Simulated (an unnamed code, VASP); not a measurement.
## Two plane-wave programs on CaIrN2

POSCAR

```
CaIrN2
1.0
    1.6488500006      0.9519639917      5.0094002244
   -1.6488500006      0.9519639917      5.0094002244
    0.0000000000     -1.9039279834      5.0094002244
Ir Ca N
1 1 2
Direct
    0.5000000000      0.5000000000      0.5000000000
    0.0000000000      0.0000000000      0.0000000000
    0.2308810000      0.2308810000      0.2308810000
    0.7691190000      0.7691190000      0.7691190000
```

Contents of INCAR.step1:

```
ALGO     = Normal         # electronic algorithm
EDIFF    = 1E-5           # SCF threshold, eV
ENCUT    = 770            # plane-wave cutoff, eV
GGA      = PE             # functional
GGA_COMPAT= F            
ISMEAR   = -1             # smearing method
LASPH    = T              # aspherical terms in the spheres
LCHARG   = F              # write CHGCAR
LREAL    = F              # projectors in reciprocal space
LWAVE    = T              # write WAVECAR
NBANDS   = 26             # bands
NELM     = 120            # most SCF steps
PREC     = Accurate       # precision mode
SIGMA    = 0.05           # smearing width, eV
```

The input INCAR.step2:

```
ALGO     = Normal         # electronic algorithm
EDIFF    = 1E-6           # SCF threshold, eV
ENCUT    = 770            # plane-wave cutoff, eV
GGA_COMPAT= F            
ISIF     = 2              # what is computed and relaxed
ISMEAR   = -1             # smearing method
ISTART   = 1            
LASPH    = T              # aspherical terms in the spheres
LCHARG   = T              # write CHGCAR
LELF     = T              # ELF
LMIXTAU  = T            
LREAL    = F              # projectors in reciprocal space
LVHAR    = T            
LWAVE    = F              # write WAVECAR
METAGGA  = R2SCAN         # meta-GGA
NBANDS   = 26             # bands
NELM     = 120            # most SCF steps
PREC     = Accurate       # precision mode
SIGMA    = 0.05           # smearing width, eV
```

The input KPOINTS:

```
k-points
0
Gamma
  5 5 5
```

input.yaml

```yaml
crystal:
  lattice:
    - [1.6488500006, 0.9519639917, 5.0094002244]
    - [-1.6488500006, 0.9519639917, 5.0094002244]
    - [0.0, -1.9039279834, 5.0094002244]
  atoms:
    - { symbol: Ir, position: [0.5, 0.5, 0.5] }
    - { symbol: Ca, position: [0.0, 0.0, 0.0] }
    - { symbol: "N", position: [0.230881, 0.230881, 0.230881] }
    - { symbol: "N", position: [0.769119, 0.769119, 0.769119] }
hamiltonian:
  xc: r2scan
  pseudopotentials: { kind: paw }
kpoints:
  mp_grid: { grid: [5, 5, 5] }
scf:
  occupations: { method: fermi_dirac, width: 0.05 }
  n_extra_bands: 10
output:
  forces: true
  stress: true
  eigenvalues: true
  dos: { projected: true, de: 0.05, nscf_kmesh: { grid: [8, 8, 8] } }
  write_density: true
  write_potential: true
  elf: true
  volumetric_format: npy
```

Alike in both runs: functional r2SCAN; k mesh 5 × 5 × 5; occupations fermi-dirac, width 0.05 eV; no spin polarisation.

|  | VASP | unnamed code |
| --- | --- | --- |
| version | VASP 6.6.1 | unnamed code |
| potentials or method | VASP PAW PBE potentials, release 64 (Ir_sv_GW, Ca_sv, N) | unnamed-code PAW |
| plane-wave cutoff (eV) | 770 | 500 |
| valence electrons in the cell | 37 | 37 |
| task | single point | projected density of states |

The unnamed code gave:

* gap on the k mesh at the Fermi level (eV): none
* pressure (GPa): -5.4
* traceless stress, the component that is largest in VASP (GPa): 1.15
* rms of the force components (eV/Å): 0.036

Question: Which values does VASP return?

Answer: gap on the k mesh at the Fermi level (eV): none; pressure (GPa): -4.7; traceless stress, the component that is largest in VASP (GPa): 1.31; rms of the force components (eV/Å): 0.057.

VASP's potentials were made for PBE, not for r2SCAN. Atom by atom the forces differ by 0.021 eV/Å (rms over components). A gap of «none» marks a metal or a gap that the smearing closes.

The k mesh is coarse, so the values compare programs but aren't converged. Spin-orbit coupling is off throughout.

Run times:

- unnamed code: 4.6 s of wall time on 2 threads of an Intel Xeon Platinum 8259CL (Skylake/Cascade Lake), started by `dft run input.yaml --threads 2 --pin off --max-ram 5632MiB --backend cpu --events-out ev --progress --plain --runs-dir out`.

Each run was timed once on a shared host, so it is rough. A time includes anything else that the run computed. The unnamed code was a development build. These times show the scale of the cost.
